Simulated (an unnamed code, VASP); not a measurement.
## One calculation of Sb, two programs

```xyz
2
Lattice="4.0436 0.0000 0.0000 -2.0218 3.5552 0.0000 0.0000 0.0000 26.8552" Properties=species:S:1:pos:R:3 pbc="T T T"
Sb    0.0000    2.3746    8.4534
Sb    2.0218    1.1806   10.0743
```

Change from the starting cell: uniaxial_x strain -1.5%.

Alike in both runs: task single point; functional HSE06; k mesh 6 × 6 × 1; no spin polarisation.

|  | VASP | unnamed code |
| --- | --- | --- |
| version | VASP 6.6.1 | unnamed code |
| potentials or method | VASP PAW PBE potentials, release 64 (Sb) | plane waves, PAW |
| plane-wave cutoff (eV) | 520 | 420 |
| occupations | gaussian, width 0.01 eV | fixed |
| valence electrons in the cell | 10 | 30 |

```tsv
	VASP	unnamed code	unnamed code less VASP
gap on the k mesh at the Fermi level (eV)	1.73	1.68	-0.051
rms of the force components (eV/Å)	0.134	0.071	-0.0630
```

Atom by atom the forces differ by 0.063 eV/Å (rms over components). VASP's potentials hold 10 valence electrons a cell and the unnamed code's 30, so a difference there can come from the potentials and not from the codes. The unnamed code's warnings: stress exchange threshold loose, stress scf threshold loose.

Neither program's run includes spin-orbit coupling.

Run times:

|  | VASP | unnamed code |
| --- | --- | --- |
| wall time | not given | 247 s |
| run on | 1 core | 4 threads |
| processor | Intel Xeon 8259CL | Arm Neoverse V1 |
| launch command | `mpirun -np 1 vasp_std > vasp.out` | `dft run input.yaml --threads 4 --pin off --max-ram 5529MiB --backend cpu --events-out ev --progress --plain --runs-dir out` |

Each time is that of a single run on a shared host, so it is rough. A run may also have computed things that aren't shown. The unnamed code was a development build.
